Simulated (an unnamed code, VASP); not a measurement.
## Two plane-wave programs on GaSb

```
CELL_PARAMETERS angstrom
-0.03059 3.04371 3.04371
3.04371 -0.03059 3.04371
3.04371 3.04371 -0.03059
ATOMIC_POSITIONS crystal
Ga 0.00000 0.00000 0.00000
Sb 0.25000 0.25000 0.25000
```

Alike in both runs: task single point; functional r2SCAN; k mesh 6 × 6 × 6; occupations gaussian, width 0.02 eV; no spin polarisation.

```csv
,VASP,unnamed code
version,VASP 6.6.1,unnamed code
potentials or method,"VASP PAW PBE potentials, release 64 (Ga_d, Sb), cutoff 520 eV","plane waves, PAW"
valence electrons in the cell,18,28
```

|  | VASP | unnamed code | unnamed code less VASP |
| --- | --- | --- | --- |
| pressure (GPa) | 0.5 | 0.4 | -0.09 |
| traceless stress, the component that is largest in VASP (GPa) | 0.61 | 0.61 | -0.004 |

VASP's potentials were made for PBE, not for r2SCAN. VASP's potentials hold 18 valence electrons a cell and the unnamed code's 28, so a difference there can come from the potentials and not from the codes.

Spin-orbit coupling is off throughout.
